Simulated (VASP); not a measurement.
Ga: single point with PBE

The system is Ga.

```
CELL_PARAMETERS angstrom
2.85916 0.00000 0.00000
-1.42958 2.47611 0.00000
0.00000 0.00000 2.73717
ATOMIC_POSITIONS crystal
Ga 0.00000 0.00000 0.00000
```

This isn't the form of Ga at room conditions, which is orthorhombic.

| Item | Value |
| --- | --- |
| Program | VASP 6.6.1 |
| Task | single point |
| Functional | PBE |
| Potentials or basis | VASP PAW PBE potentials, release 64 (Ga_d) |
| Cutoff | 500 eV |
| k mesh | 17 × 17 × 15 |
| Occupations | fermi-dirac, width 0.05 eV |
| Spin | no spin polarisation |
| Dipole correction | no |
| Further INCAR settings | ALGO = Normal; EDIFF = 1e-06; NBANDS = 12 |

```
Pressure               : 0.1 GPa
Band gap on the k mesh : zero (an odd number of electrons rules out a gap without spin polarisation)
```

Levels at points of the mesh, in eV from the Fermi level:
| k point | band 3 | band 4 | band 5 | band 6 | band 7 | band 8 | band 9 | band 10 |
| --- | --- | --- | --- | --- | --- | --- | --- | --- |
| (0.00, 0.00, 0.00) | -14.87 | -14.62 | -14.62 | -10.80 | 8.45 | 11.50 | 11.50 | 11.72 |

Run time: 32 s on 1 thread of Intel Xeon 8481C, on a shared host, peak memory 0.18 GiB.
